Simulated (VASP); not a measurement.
# Pt (Fm-3m) in VASP: further runs

The runs below take Pt through single point, with PBEsol.

All numbers are computed with VASP 6.6.1; they aren't measurements. Logs are shortened: lines on timing, memory, paths and dates and some standing lists are left out, and cuts for length are marked.

### Step 1. The cell of the first run

The structure is cubic, space group Fm-3m (No. 225). The conventional cell has a = 3.919 Å, b = 3.919 Å, c = 3.919 Å, α = 90.00°, β = 90.00°, γ = 90.00°. Within 3.7 Å of Pt (site symmetry m-3m) lie 12 Pt at 2.77 Å.

### Step 2. Single point, PBEsol

Input file INCAR:

```
SYSTEM = Pt
  ALGO = Normal
  EDIFF = 1E-6
  ENCUT = 500
  GGA = PS
  GGA_COMPAT = .False.
  ISIF = 2
  ISMEAR = -1
  LASPH = .True.
  LCHARG = .False.
  LREAL = .False.
  LWAVE = .False.
  NBANDS = 11
  NELM = 120
  PREC = Accurate
  SIGMA = 0.08
```

Input file KPOINTS:

```
k-points
0
Gamma
  19 19 19
  0 0 0
```

Input file POSCAR:

```
Pt
1.0
    0.0000000000      1.9595399697      1.9595399697
    1.9595399697      0.0000000000      1.9595399697
    1.9595399697      1.9595399697      0.0000000000
Pt
1
Direct
    0.0000000000      0.0000000000      0.0000000000
```

Potentials or basis: VASP PAW PBE potentials, release 64 (Pt).

Launch:

```console
cat potpaw_PBE.64/Pt/POTCAR > POTCAR
mpirun -np 1 vasp_std > vasp.out
```

OUTCAR:

```text
SYSTEM = Pt
   EDIFF = 1E-6
   ENCUT = 500
   GGA = PS
   ISIF = 2
   ISMEAR = -1
   LASPH = .True.
   LREAL = .False.
   NELM = 120
   PREC = Accurate

 ion  position               nearest neighbor table
   1  0.000  0.000  0.000-

  LATTYP: Found a face centered cubic cell.
 ALAT       =     3.9190799394

  Lattice vectors:

 A1 = (   0.0000000000,   1.9595399697,   1.9595399697)
 A2 = (   1.9595399697,   0.0000000000,   1.9595399697)
 A3 = (   1.9595399697,   1.9595399697,   0.0000000000)

Analysis of symmetry for initial positions (statically):
=====================================================================
 Subroutine PRICEL returns:
 Original cell was already a primitive cell.

 Routine SETGRP: Setting up the symmetry group for a
 face centered cubic supercell.

 Subroutine GETGRP returns: Found 48 space group operations
 (whereof 48 operations were pure point group operations)
 out of a pool of 48 trial point group operations.

The static configuration has the point symmetry O_h .

Analysis of symmetry for dynamics (positions and initial velocities):
=====================================================================
 Subroutine PRICEL returns:
 Original cell was already a primitive cell.

 Routine SETGRP: Setting up the symmetry group for a
 face centered cubic supercell.

 Subroutine GETGRP returns: Found 48 space group operations
 (whereof 48 operations were pure point group operations)
 out of a pool of 48 trial point group operations.

The dynamic configuration has the point symmetry O_h .

 Subroutine INISYM returns: Found 48 space group operations
 (whereof 48 operations are pure point group operations),
 and found     1 'primitive' translations

----------------------------------------------------------------------------------------

                                     Primitive cell

  volume of cell :      15.0485

  direct lattice vectors                    reciprocal lattice vectors
     0.000000000  1.959539970  1.959539970    -0.255161930  0.255161930  0.255161930
     1.959539970  0.000000000  1.959539970     0.255161930 -0.255161930  0.255161930
     1.959539970  1.959539970  0.000000000     0.255161930  0.255161930 -0.255161930

  length of vectors
     2.771208001  2.771208001  2.771208001     0.441953426  0.441953426  0.441953426

  position of ions in fractional coordinates (direct lattice)
     0.000000000  0.000000000  0.000000000

  ion indices of the primitive-cell ions
   primitive index   ion index
                 1           1

----------------------------------------------------------------------------------------

 KPOINTS: k-points

Automatic generation of k-mesh.
 Grid dimensions read from file:
 generate k-points for:   19   19   19

 Generating k-lattice:

  Cartesian coordinates                     Fractional coordinates (reciprocal lattice)
    -0.013429575  0.013429575  0.013429575     0.052631579  0.000000000  0.000000000
     0.013429575 -0.013429575  0.013429575     0.000000000  0.052631579  0.000000000
     0.013429575  0.013429575 -0.013429575     0.000000000  0.000000000  0.052631579

  Length of vectors
     0.023260707  0.023260707  0.023260707

  Shift w.r.t. Gamma in fractional coordinates (k-lattice)
     0.000000000  0.000000000  0.000000000

 Subroutine IBZKPT returns following result:
 ===========================================

 Found    220 irreducible k-points:

 Following reciprocal coordinates:
            Coordinates               Weight
  0.000000  0.000000  0.000000      1.000000
  0.052632  0.000000  0.000000      8.000000
  0.105263  0.000000  0.000000      8.000000
  0.157895  0.000000  0.000000      8.000000
  0.210526  0.000000  0.000000      8.000000
  0.263158  0.000000  0.000000      8.000000
[... 16 lines left out ...]
 -0.315789  0.052632  0.000000     24.000000
 -0.263158  0.052632  0.000000     24.000000
 [... further k-points ...]
   k-points           NKPTS =    220   k-points in BZ     NKDIM =    220   number of bands    NBANDS=     11
   number of dos      NEDOS =    301   number of ions     NIONS =      1
   total plane-waves  NPLWV =   8000
   dimension x,y,z NGX =    20 NGY =   20 NGZ =   20
   dimension x,y,z NGXF=    40 NGYF=   40 NGZF=   40
   ions per type =               1
   NGX,Y,Z   is equivalent  to a cutoff of  12.00, 12.00, 12.00 a.u.
   NGXF,Y,Z  is equivalent  to a cutoff of  24.00, 24.00, 24.00 a.u.
 SYSTEM =  Pt
   PREC   = accura    normal or accurate (medium, high low for compatibility)
   ISTART =      0    job   : 0-new  1-cont  2-samecut
   ICHARG =      2    charge: 1-file 2-atom 10-const
   ISPIN  =      1    spin polarized calculation?
   LNONCOLLINEAR =      F non collinear calculations
   LSORBIT =      F    spin-orbit coupling
   LASPH  =      T    aspherical Exc in radial PAW
   ENCUT  =  500.0 eV  36.75 Ry    6.06 a.u.   5.05  5.05  5.05*2*pi/ulx,y,z
   NELM   =    120;   NELMIN=  2; NELMDL= -5     # of ELM steps
   EDIFF  = 0.1E-05   stopping-criterion for ELM
   LREAL  =      F    real-space projection
   EDIFFG = 0.1E-04   stopping-criterion for IOM
   NSW    =      0    number of steps for IOM
   IBRION =     -1    ionic relax: 0-MD 1-quasi-New 2-CG
   NFREE  =      0    steps in history (QN), initial steepest desc. (CG)
   ISIF   =      2    stress and relaxation
   ISYM   =      2    0-nonsym 1-usesym 2-fastsym
   POTIM  = 0.5000    time-step for ionic-motion
   TEBEG  =    0.0;   TEEND  =   0.0 temperature during run
   PSTRESS=    0.0 pullay stress
   NELECT =      10.0000    total number of electrons
   NUPDOWN=      -1.0000    fix difference up-down
   EMIN   =  10.00;   EMAX   =-10.00  energy-range for DOS
   EFERMI =   0.00;   METHOD = LEGACY
   ISMEAR =    -1;   SIGMA  =   0.08  broadening in eV -4-tet -1-fermi 0-gaus
   EFERMI_NEDOS =   21; number of points for ismear=-14 and -15
   IALGO  =     38    algorithm
   IMIX   =      4    mixing-type and parameters
     AMIX     =   0.40;   BMIX     =  1.00
     AMIX_MAG =   1.60;   BMIX_MAG =  1.00
  volume/ion in A,a.u.               =      15.05       101.55
  Fermi-wavevector in a.u.,A,eV,Ry     =   1.428600  2.699663 27.768110  2.040899
  Thomas-Fermi vector in A             =   2.548644
   LORBIT       =      0    0 simple, 1 ext, 2 COOP (PROOUT), +10 PAW based schemes
   GGA     = PS    functional components
   LHFCALC =     F    Hartree Fock is set to
   AEXX    =    0.0000 exact exchange contribution
   IVDW    =     0    specifies the selected vdW correction
   LEPSILON=     F    determine dielectric tensor
   LRPA    =     F    only Hartree local field effects (RPA)
 non-spin polarized calculation
  energy-cutoff  :      500.00
  volume of cell :       15.05
 maximum number of plane-waves:       391
   NGX = 11   NGY = 11   NGZ = 11

 number of electron      10.0000001 magnetization

 Free energy of the ion-electron system (eV)
  ---------------------------------------------------
  ext. energy  EPLUGINS =         0.00000000
  ---------------------------------------------------
  free energy    TOTEN  =        -6.98407558 eV

  energy without entropy =       -6.94721282  energy(sigma->0) =       -6.96564420

 E-fermi :  11.1356     XC(G=0): -13.6409

 val. band max:       11.1286277025   @ k =   0.4211   0.1579   0.0000
 cond. band min:      11.1389969481   @ k =  -0.4211   0.3158   0.0526
 fundamental gap:      0.0103692456
 Fermi energy:        11.1356490295

 k-point     1 :       0.0000    0.0000    0.0000
  band No.  band energies     occupation
      1       0.8175      2.00000
      2       7.3196      2.00000
      3       7.3196      2.00000
      4       7.3196      2.00000
      5       9.5065      2.00000
      6       9.5065      2.00000
      7      25.7559      0.00000
      8      30.7260      0.00000
      9      30.7260      0.00000
     10      30.7260      0.00000
     11      36.0322      0.00000

 k-point     2 :       0.0526    0.0000    0.0000
  band No.  band energies     occupation
      1       0.9296      2.00000
      2       7.2685      2.00000
      3       7.3648      2.00000
      4       7.3648      2.00000
      5       9.4807      2.00000
      6       9.4807      2.00000
      7      25.9322      0.00000
      8      30.1132      0.00000
      9      30.8989      0.00000
     10      30.8989      0.00000
     11      36.7120      0.00000

 k-point     3 :       0.1053    0.0000    0.0000
  band No.  band energies     occupation
      1       1.2570      2.00000
      2       7.1346      2.00000
      3       7.4851      2.00000
      4       7.4851      2.00000
      5       9.4226      2.00000
      6       9.4226      2.00000
      7      26.4182      0.00000
      8      28.8044      0.00000
      9      31.4030      0.00000
     10      31.4030      0.00000
     11      37.6482      0.00000

 k-point     4 :       0.1579    0.0000    0.0000
  band No.  band energies     occupation
      1       1.7689      2.00000
      2       6.9754      2.00000
      3       7.6293      2.00000
      4       7.6293      2.00000
      5       9.3941      2.00000
      6       9.3941      2.00000
      7      27.0528      0.00000
      8      27.3063      0.00000
      9      32.1931      0.00000
     10      32.1931      0.00000
     11      36.3437      0.00000
[... 239 lines left out ...]
 k-point    22 :      -0.3684    0.0526    0.0000
  band No.  band energies     occupation
      1       3.8044      2.00000
      2       7.3456      2.00000
      3       7.4496      2.00000
      4       8.5565      2.00000
      5      10.5100      1.99920
      6      11.2134      0.54925
      7      19.5276      0.00000
      8      26.0377      0.00000
      9      30.3260      0.00000
     10      31.7766      0.00000
     11      37.0494      0.00000

 k-point    23 :      -0.3158    0.0526    0.0000
  band No.  band energies     occupation
      1       3.6588      2.00000
      2       7.4579      2.00000
      3       7.5779      2.00000
      4       7.6651      2.00000
      5      10.0390      2.00000
      6      10.7371      1.98638
      7      21.4706      0.00000
      8      26.6495      0.00000
      9      31.1517      0.00000
     10      33.2703      0.00000
     11      35.4127      0.00000

 k-point    24 :      -0.2632    0.0526    0.0000
  band No.  band energies     occupation
      1       3.2912      2.00000
      2       7.0147      2.00000
      3       7.6435      2.00000
      4       7.7121      2.00000
      5       9.5867      2.00000
      6      10.2731      1.99996
      7      23.4098      0.00000
      8      27.3334      0.00000
      9      32.0152      0.00000
     10      34.0269      0.00000
     11      35.0415      0.00000

 [... further k-points ...]

------------------------ aborting loop because EDIFF is reached ----------------------------------------

  FORCE on cell =-STRESS in cart. coord.  units (eV):
  Direction    XX          YY          ZZ          XY          YZ          ZX
  --------------------------------------------------------------------------------------
  -------------------------------------------------------------------------------------
  Total       -0.0389560     -0.0389560     -0.0389560     -0.0000000      0.0000000     -0.0000000
  in kB       -4.1475587     -4.1475587     -4.1475587     -0.0000000      0.0000000     -0.0000000
  external PRESSURE =      -4.1475587 kB  Pullay stress =       0.0000000 kB

 VOLUME and BASIS-vectors are now :
 -----------------------------------------------------------------------------
  energy-cutoff  :      500.00
  volume of cell :       15.05
      direct lattice vectors                 reciprocal lattice vectors
     0.000000000  1.959539970  1.959539970    -0.255161930  0.255161930  0.255161930
     1.959539970  0.000000000  1.959539970     0.255161930 -0.255161930  0.255161930
     1.959539970  1.959539970  0.000000000     0.255161930  0.255161930 -0.255161930

 POSITION                                       TOTAL-FORCE (eV/Angst)
 -----------------------------------------------------------------------------------
      0.00000      0.00000      0.00000         0.000000      0.000000      0.000000
 -----------------------------------------------------------------------------------
    total drift:                                0.000000     -0.000000      0.000000

  FREE ENERGIE OF THE ION-ELECTRON SYSTEM (eV)
  ---------------------------------------------------
  free  energy   TOTEN  =        -6.9840755833 eV

  energy  without entropy=       -6.9472128248  energy(sigma->0) =       -6.96564420
```

It took 27 s on 1 thread of Intel Xeon (Emerald Rapids), shared host; peak memory 0.15 GiB.

Results:

```yaml
Free_energy: -6.9841 eV
Pressure: -0.4 GPa
Band_gap_on_the_k_mesh: zero (bands 5 and 6 overlap by 2.21 eV)
```

Caveat: the PAW data sets were made with another functional, which shifts forces and pressure a little; spin-orbit coupling is left out, which moves the levels of the heavy elements.

### Step 3. Single point, PBEsol

Input file INCAR:

```
SYSTEM = Pt
PREC = Accurate ; ENCUT = 520
EDIFF = 1E-6 ; ISMEAR = -1
SIGMA = 0.08 ; LREAL = .False.
LASPH = .True. ; NELM = 100
ALGO = Normal ; ISIF = 2
LWAVE = .False. ; LCHARG = .True.
GGA = PS ; LELF = .True.
LVHAR = .True. ; NBANDS = 17
```

Input file KPOINTS:

```
Automatic mesh
0
Gamma
  13 13 9
  0 0 0
```

Input file POSCAR:

```
Pt
1.0
    1.9595399697      1.9595399697      0.0000000000
   -1.9595399697      1.9595399697      0.0000000000
    0.0000000000      0.0000000000      3.9190799394
Pt
2
Direct
    0.0000000000      0.0000000000      0.0000000000
    0.5000000000      0.5000000000      0.5000000000
```

Potentials or basis: VASP PAW PBE potentials, release 64 (Pt).

Launch:

```console
cat potpaw_PBE.64/Pt/POTCAR > POTCAR
mpirun -np 1 vasp_std > vasp.out
```

Wall time 21 s (1 thread of Intel Xeon 6975P-C (Granite Rapids), shared host); peak memory 0.19 GiB.

It converged, with:

```
Free energy            : -13.9648 eV
Pressure               : -0.5 GPa
Band gap on the k mesh : zero (bands 10 and 11 overlap by 1.53 eV)
```

Levels at points of the mesh, in eV from the Fermi level:
```csv
k point,band 7,band 8,band 9,band 10,band 11,band 12,band 13,band 14
"(0.00, 0.00, 0.00)",-1.63,-1.63,0.02,0.49,0.49,1.70,8.85,11.34
```

Caveat: the PAW data sets were made with another functional, which shifts forces and pressure a little; spin-orbit coupling is left out, which moves the levels of the heavy elements.
